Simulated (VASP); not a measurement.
# HfCl4F (F-43m) in VASP: single point with PBE

Aim: the single point of HfCl4F with PBE.

Everything below comes from runs of VASP 6.6.1. Logs are shortened: lines on timing, memory, paths and dates and some standing lists are left out, and cuts for length are marked.

## 1. The cell of the first run

The structure is cubic, space group F-43m (No. 216). The conventional cell has a = 7.728 Å, b = 7.728 Å, c = 7.728 Å, α = 90.00°, β = 90.00°, γ = 90.00°. Hf (site symmetry -43m) has 12 Cl at 3.20 Å and 4 F at 3.35 Å within 4.2 Å. Within 3.6 Å of Cl (site symmetry 3m) lie 6 Cl at 2.73 Å and 3 F at 3.20 Å and 3 Hf at 3.20 Å. Within 4.2 Å of F (site symmetry -43m) lie 12 Cl at 3.20 Å and 4 Hf at 3.35 Å.

## 2. Single point, PBE

The input, INCAR:

```
SYSTEM = HfCl4F
  ALGO = Normal
  EDIFF = 1E-6
  ENCUT = 600
  GGA = PE
  GGA_COMPAT = .False.
  ISIF = 2
  ISMEAR = 0
  LASPH = .True.
  LCHARG = .True.
  LELF = .True.
  LREAL = .False.
  LVHAR = .True.
  LWAVE = .False.
  NBANDS = 32
  NELM = 120
  PREC = Accurate
  SIGMA = 0.1
```

The input, KPOINTS:

```
k-points
0
Gamma
  8 8 8
  0 0 0
```

The input, POSCAR:

```
HfCl4F
1.0
    0.0000000000      3.8640519596      3.8640519596
    3.8640519596      0.0000000000      3.8640519596
    3.8640519596      3.8640519596      0.0000000000
Hf Cl F
1 4 1
Direct
    0.7500000000      0.7500000000      0.7500000000
    0.6248362665      0.1250545778      0.1250545778
    0.1250545778      0.1250545778      0.1250545778
    0.1250545778      0.6248362665      0.1250545778
    0.1250545778      0.1250545778      0.6248362665
    0.5000000000      0.5000000000      0.5000000000
```

Potentials or basis: VASP PAW PBE potentials, release 64 (Hf_pv, Cl, F).

Launch:

```console
cat potpaw_PBE.64/Hf_pv/POTCAR potpaw_PBE.64/Cl/POTCAR potpaw_PBE.64/F/POTCAR > POTCAR
mpirun -np 1 vasp_std > vasp.out
```

OUTCAR:

```text
SYSTEM = HfCl4F
   EDIFF = 1E-6
   ENCUT = 600
   GGA = PE
   ISIF = 2
   ISMEAR = 0
   LASPH = .True.
   LREAL = .False.
   NELM = 120
   PREC = Accurate

 ion  position               nearest neighbor table
   1  0.750  0.750  0.750-   2 3.20   4 3.20   5 3.20   3 3.20   3 3.20   3 3.20   2 3.20   2 3.20
                             5 3.20   4 3.20   4 3.20   5 3.20
   2  0.625  0.125  0.125-   1 3.20   1 3.20   1 3.20
   3  0.125  0.125  0.125-   1 3.20   1 3.20   1 3.20
   4  0.125  0.625  0.125-   1 3.20   1 3.20   1 3.20
   5  0.125  0.125  0.625-   1 3.20   1 3.20   1 3.20
   6  0.500  0.500  0.500-

  LATTYP: Found a face centered cubic cell.
 ALAT       =     7.7281039192

  Lattice vectors:

 A1 = (   0.0000000000,   3.8640519596,   3.8640519596)
 A2 = (   3.8640519596,   0.0000000000,   3.8640519596)
 A3 = (   3.8640519596,   3.8640519596,   0.0000000000)

Analysis of symmetry for initial positions (statically):
=====================================================================
 Subroutine PRICEL returns:
 Original cell was already a primitive cell.

 Routine SETGRP: Setting up the symmetry group for a
 face centered cubic supercell.

 Subroutine GETGRP returns: Found 24 space group operations
 (whereof 24 operations were pure point group operations)
 out of a pool of 48 trial point group operations.

The static configuration has the point symmetry T_d .

Analysis of symmetry for dynamics (positions and initial velocities):
=====================================================================
 Subroutine PRICEL returns:
 Original cell was already a primitive cell.

 Routine SETGRP: Setting up the symmetry group for a
 face centered cubic supercell.

 Subroutine GETGRP returns: Found 24 space group operations
 (whereof 24 operations were pure point group operations)
 out of a pool of 48 trial point group operations.

The dynamic configuration has the point symmetry T_d .

 Subroutine INISYM returns: Found 24 space group operations
 (whereof 24 operations are pure point group operations),
 and found     1 'primitive' translations

----------------------------------------------------------------------------------------

                                     Primitive cell

  volume of cell :     115.3875

  direct lattice vectors                    reciprocal lattice vectors
     0.000000000  3.864051960  3.864051960    -0.129397846  0.129397846  0.129397846
     3.864051960  0.000000000  3.864051960     0.129397846 -0.129397846  0.129397846
     3.864051960  3.864051960  0.000000000     0.129397846  0.129397846 -0.129397846

  length of vectors
     5.464594687  5.464594687  5.464594687     0.224123643  0.224123643  0.224123643

  position of ions in fractional coordinates (direct lattice)
     0.750000000  0.750000000  0.750000000
     0.624836266  0.125054578  0.125054578
     0.125054578  0.125054578  0.125054578
     0.125054578  0.624836266  0.125054578
     0.125054578  0.125054578  0.624836266
     0.500000000  0.500000000  0.500000000

  ion indices of the primitive-cell ions
   primitive index   ion index
                 1           1
                 2           2
                 3           3
                 4           4
                 5           5
                 6           6

----------------------------------------------------------------------------------------

 KPOINTS: k-points

Automatic generation of k-mesh.
 Grid dimensions read from file:
 generate k-points for:    8    8    8

 Generating k-lattice:

  Cartesian coordinates                     Fractional coordinates (reciprocal lattice)
    -0.016174731  0.016174731  0.016174731     0.125000000  0.000000000  0.000000000
     0.016174731 -0.016174731  0.016174731     0.000000000  0.125000000  0.000000000
     0.016174731  0.016174731 -0.016174731     0.000000000  0.000000000  0.125000000

  Length of vectors
     0.028015455  0.028015455  0.028015455

  Shift w.r.t. Gamma in fractional coordinates (k-lattice)
     0.000000000  0.000000000  0.000000000

 Subroutine IBZKPT returns following result:
 ===========================================

 Found     29 irreducible k-points:

 Following reciprocal coordinates:
            Coordinates               Weight
  0.000000  0.000000  0.000000      1.000000
  0.125000  0.000000  0.000000      8.000000
  0.250000  0.000000  0.000000      8.000000
  0.375000  0.000000  0.000000      8.000000
  0.500000  0.000000  0.000000      4.000000
  0.125000  0.125000  0.000000      6.000000
[... 16 lines left out ...]
  0.500000  0.250000  0.125000     48.000000
 -0.375000  0.250000  0.125000     24.000000
 [... further k-points ...]
   k-points           NKPTS =     29   k-points in BZ     NKDIM =     29   number of bands    NBANDS=     32
   number of dos      NEDOS =    301   number of ions     NIONS =      6
   total plane-waves  NPLWV = 110592
   dimension x,y,z NGX =    48 NGY =   48 NGZ =   48
   dimension x,y,z NGXF=    96 NGYF=   96 NGZF=   96
   ions per type =               1   4   1
   NGX,Y,Z   is equivalent  to a cutoff of  14.60, 14.60, 14.60 a.u.
   NGXF,Y,Z  is equivalent  to a cutoff of  29.21, 29.21, 29.21 a.u.
 SYSTEM =  HfCl4F
   PREC   = accura    normal or accurate (medium, high low for compatibility)
   ISTART =      0    job   : 0-new  1-cont  2-samecut
   ICHARG =      2    charge: 1-file 2-atom 10-const
   ISPIN  =      1    spin polarized calculation?
   LNONCOLLINEAR =      F non collinear calculations
   LSORBIT =      F    spin-orbit coupling
   LASPH  =      T    aspherical Exc in radial PAW
   ENCUT  =  600.0 eV  44.10 Ry    6.64 a.u.  10.91 10.91 10.91*2*pi/ulx,y,z
   NELM   =    120;   NELMIN=  2; NELMDL= -5     # of ELM steps
   EDIFF  = 0.1E-05   stopping-criterion for ELM
   LREAL  =      F    real-space projection
   EDIFFG = 0.1E-04   stopping-criterion for IOM
   NSW    =      0    number of steps for IOM
   IBRION =     -1    ionic relax: 0-MD 1-quasi-New 2-CG
   NFREE  =      0    steps in history (QN), initial steepest desc. (CG)
   ISIF   =      2    stress and relaxation
   ISYM   =      2    0-nonsym 1-usesym 2-fastsym
   POTIM  = 0.5000    time-step for ionic-motion
   TEBEG  =    0.0;   TEEND  =   0.0 temperature during run
   PSTRESS=    0.0 pullay stress
   NELECT =      45.0000    total number of electrons
   NUPDOWN=      -1.0000    fix difference up-down
   EMIN   =  10.00;   EMAX   =-10.00  energy-range for DOS
   EFERMI =   0.00;   METHOD = LEGACY
   ISMEAR =     0;   SIGMA  =   0.10  broadening in eV -4-tet -1-fermi 0-gaus
   EFERMI_NEDOS =   21; number of points for ismear=-14 and -15
   IALGO  =     38    algorithm
   IMIX   =      4    mixing-type and parameters
     AMIX     =   0.40;   BMIX     =  1.00
     AMIX_MAG =   1.60;   BMIX_MAG =  1.00
  volume/ion in A,a.u.               =      19.23       129.78
  Fermi-wavevector in a.u.,A,eV,Ry     =   1.196078  2.260259 19.464519  1.430602
  Thomas-Fermi vector in A             =   2.332027
   LORBIT       =      0    0 simple, 1 ext, 2 COOP (PROOUT), +10 PAW based schemes
   GGA     = PE    functional components
   LHFCALC =     F    Hartree Fock is set to
   AEXX    =    0.0000 exact exchange contribution
   IVDW    =     0    specifies the selected vdW correction
   LEPSILON=     F    determine dielectric tensor
   LRPA    =     F    only Hartree local field effects (RPA)
 non-spin polarized calculation
 Gauss-broadening in eV      SIGMA  =   0.10
  energy-cutoff  :      600.00
  volume of cell :      115.39
 maximum number of plane-waves:      3892
 NGX is ok and might be reduce to    48

 number of electron      44.9999997 magnetization

 Free energy of the ion-electron system (eV)
  ---------------------------------------------------
  ext. energy  EPLUGINS =         0.00000000
  ---------------------------------------------------
  free energy    TOTEN  =       -18.43039269 eV

  energy without entropy =      -18.40196555  energy(sigma->0) =      -18.41617912

 E-fermi :   3.8650     XC(G=0):  -9.9273

 val. band max:        3.8335703191   @ k =   0.5000   0.5000   0.0000
 cond. band min:       3.8784231852   @ k =   0.3750   0.3750   0.0000
 fundamental gap:      0.0448528661
 Fermi energy:         3.8649845116

 k-point     1 :       0.0000    0.0000    0.0000
  band No.  band energies     occupation
      1     -30.2626      2.00000
      2     -30.2626      2.00000
      3     -30.2626      2.00000
      4     -16.7685      2.00000
      5     -13.2217      2.00000
      6     -10.5038      2.00000
[... 24 lines left out ...]
     31       9.2459      0.00000
     32       9.2459      0.00000

 k-point     2 :       0.1250    0.0000    0.0000
  band No.  band energies     occupation
      1     -30.2628      2.00000
      2     -30.2626      2.00000
      3     -30.2626      2.00000
      4     -16.7669      2.00000
      5     -13.1670      2.00000
      6     -10.6308      2.00000
[... 24 lines left out ...]
     31       9.4462      0.00000
     32       9.4462      0.00000

 k-point     3 :       0.2500    0.0000    0.0000
  band No.  band energies     occupation
      1     -30.2631      2.00000
      2     -30.2627      2.00000
      3     -30.2627      2.00000
      4     -16.7631      2.00000
      5     -13.0137      2.00000
      6     -10.9473      2.00000
[... 24 lines left out ...]
     31       9.9850      0.00000
     32       9.9850      0.00000

 k-point     4 :       0.3750    0.0000    0.0000
  band No.  band energies     occupation
      1     -30.2635      2.00000
      2     -30.2627      2.00000
      3     -30.2627      2.00000
      4     -16.7594      2.00000
      5     -12.8100      2.00000
      6     -11.3005      2.00000
[... 654 lines left out ...]
     31      10.0206      0.00000
     32      10.4153      0.00000

 k-point    23 :       0.5000    0.2500    0.1250
  band No.  band energies     occupation
      1     -30.2634      2.00000
      2     -30.2630      2.00000
      3     -30.2628      2.00000
      4     -16.7577      2.00000
      5     -12.6641      2.00000
      6     -11.4952      2.00000
[... 24 lines left out ...]
     31      10.5390      0.00000
     32      11.0088      0.00000

 k-point    24 :      -0.3750    0.2500    0.1250
  band No.  band energies     occupation
      1     -30.2635      2.00000
      2     -30.2630      2.00000
      3     -30.2628      2.00000
      4     -16.7565      2.00000
      5     -12.5385      2.00000
      6     -11.6628      2.00000
[... 24 lines left out ...]
     31      10.9138      0.00000
     32      11.2028      0.00000

 [... further k-points ...]

------------------------ aborting loop because EDIFF is reached ----------------------------------------

  FORCE on cell =-STRESS in cart. coord.  units (eV):
  Direction    XX          YY          ZZ          XY          YZ          ZX
  --------------------------------------------------------------------------------------
  -------------------------------------------------------------------------------------
  Total       -0.2345176     -0.2345176     -0.2345176      0.0000000     -0.0000000      0.0000000
  in kB       -3.2563201     -3.2563201     -3.2563201      0.0000000     -0.0000000      0.0000000
  external PRESSURE =      -3.2563201 kB  Pullay stress =       0.0000000 kB

 VOLUME and BASIS-vectors are now :
 -----------------------------------------------------------------------------
  energy-cutoff  :      600.00
  volume of cell :      115.39
      direct lattice vectors                 reciprocal lattice vectors
     0.000000000  3.864051960  3.864051960    -0.129397846  0.129397846  0.129397846
     3.864051960  0.000000000  3.864051960     0.129397846 -0.129397846  0.129397846
     3.864051960  3.864051960  0.000000000     0.129397846  0.129397846 -0.129397846

 POSITION                                       TOTAL-FORCE (eV/Angst)
 -----------------------------------------------------------------------------------
      5.79608      5.79608      5.79608         0.000000      0.000000     -0.000000
      0.96643      2.89762      2.89762         0.007087     -0.007087     -0.007087
      0.96643      0.96643      0.96643         0.007087      0.007087      0.007087
      2.89762      0.96643      2.89762        -0.007087      0.007087     -0.007087
      2.89762      2.89762      0.96643        -0.007087     -0.007087      0.007087
      3.86405      3.86405      3.86405         0.000000     -0.000000     -0.000000
 -----------------------------------------------------------------------------------
    total drift:                                0.000001      0.000001      0.000001

  FREE ENERGIE OF THE ION-ELECTRON SYSTEM (eV)
  ---------------------------------------------------
  free  energy   TOTEN  =       -18.4303926920 eV

  energy  without entropy=      -18.4019655508  energy(sigma->0) =      -18.41617912
```

Run time: 3.7 min. Hardware: 1 thread of Intel Xeon 8481C, shared host; peak memory 0.39 GiB.

What came out:

```
Free energy            : -18.4304 eV
Pressure               : -0.3 GPa
Largest force          : 0.012 eV/Å
Band gap on the k mesh : zero (an odd number of electrons rules out a gap without spin polarisation)
```

Forces in eV/Å, atoms in the order of the input:
```
Hf   0.000  0.000  0.000
Cl   0.007 -0.007 -0.007
Cl   0.007  0.007  0.007
Cl  -0.007  0.007 -0.007
Cl  -0.007 -0.007  0.007
F    0.000  0.000  0.000
```

Caveat: spin-orbit coupling is left out, which moves the levels of the heavy elements; an odd number of electrons without spin polarisation forces a metal; a magnetic or distorted state may lie lower.

The gap in the log of VASP goes by the Fermi energy; the results here count the filled bands.